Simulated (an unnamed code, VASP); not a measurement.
Sr2Hf: VASP beside the unnamed code

INCAR

```
PREC = Accurate
ENCUT = 600
EDIFF = 1E-6
ISMEAR = 0
SIGMA = 0.1
LREAL = False
LASPH = True
NELM = 100
ALGO = Fast
ISIF = 3
LWAVE = False
LCHARG = False
GGA = PE
IBRION = 2
NSW = 90
EDIFFG = -0.04
```

Contents of KPOINTS:

```
Automatic mesh
0
Gamma
  6 6 2
```

The input POSCAR:

```
Sr2Hf
1.0
    3.6154980407      0.0000000000      0.0000000000
   -1.8077490203      3.1311131506      0.0000000000
    0.0000000000      0.0000000000     14.0628047728
Sr Hf
4 2
Direct
    0.3333333333      0.6666666667      0.6275000000
    0.6666666667      0.3333333333      0.1275000000
    0.3333333333      0.6666666667      0.8725000000
    0.6666666667      0.3333333333      0.3725000000
    0.3333333333      0.6666666667      0.2500000000
    0.6666666667      0.3333333333      0.7500000000
```

Input for the unnamed code:

```yaml
crystal:
  lattice:
    - [3.6154980407, 0.0, 0.0]
    - [-1.8077490203, 3.1311131506, 0.0]
    - [0.0, 0.0, 14.0628047728]
  atoms:
    - { symbol: Sr, position: [0.3333333333, 0.6666666667, 0.6275] }
    - { symbol: Sr, position: [0.6666666667, 0.3333333333, 0.1275] }
    - { symbol: Sr, position: [0.3333333333, 0.6666666667, 0.8725] }
    - { symbol: Sr, position: [0.6666666667, 0.3333333333, 0.3725] }
    - { symbol: Hf, position: [0.3333333333, 0.6666666667, 0.25] }
    - { symbol: Hf, position: [0.6666666667, 0.3333333333, 0.75] }
basis:
  ecutwfc: 420
kpoints:
  mp_grid: { grid: [6, 6, 2] }
hamiltonian:
  xc: pbe
scf:
  occupations: { method: gaussian, width: 0.1 }
  lower_state_search: "off"
output:
  forces: true
  stress: true
  eigenvalues: true
relax:
  adjacent_minimum: "off"
  f_tol: 0.04
  max_steps: 70
  cell: { stress_tol: 0.4 }
```

Alike in both runs: task relaxation of cell and atoms; functional PBE; k mesh 6 × 6 × 2; occupations gaussian, width 0.1 eV; no spin polarisation.

```csv
,VASP,unnamed code
version,VASP 6.6.1,unnamed code
potentials or method,"VASP PAW PBE potentials, release 64 (Sr_sv, Hf_pv), cutoff 600 eV","scalar-relativistic, plane waves, PAW"
valence electrons in the cell,60,92
```

```csv
,VASP,unnamed code,unnamed code less VASP
"gap on the k mesh at the Fermi level, each at its own relaxed structure (eV)",none,none,-
relaxed volume (Å³/atom),36.36,36.36,+0.005
relaxed cell length with the largest relative difference (Å),18.549,18.648,+0.0996
```

A gap of «none» marks a metal or a gap that the smearing closes. VASP's potentials hold 60 valence electrons a cell and the unnamed code's 92, so a difference there can come from the potentials and not from the codes.

Neither program's run includes spin-orbit coupling. Noted on VASP's run: the volume moved by over 15 %.

Time and hardware:

|  | VASP | unnamed code |
| --- | --- | --- |
| wall time | not given | 128 s |
| run on | 1 core | 1 thread |
| processor | Intel Xeon Platinum 8488C (Sapphire Rapids) | Arm Neoverse V1 |
| launch command | `mpirun -np 1 vasp_std > vasp.out` | `dft run input.yaml --threads 1 --pin off --max-ram 2560MiB --backend cpu --events-out ev --progress --plain --runs-dir out` |

Each time is that of a single run on a host shared with other jobs, which can slow it. The unnamed code's time covers its whole relaxation, of 12 steps. The unnamed code was a development build.
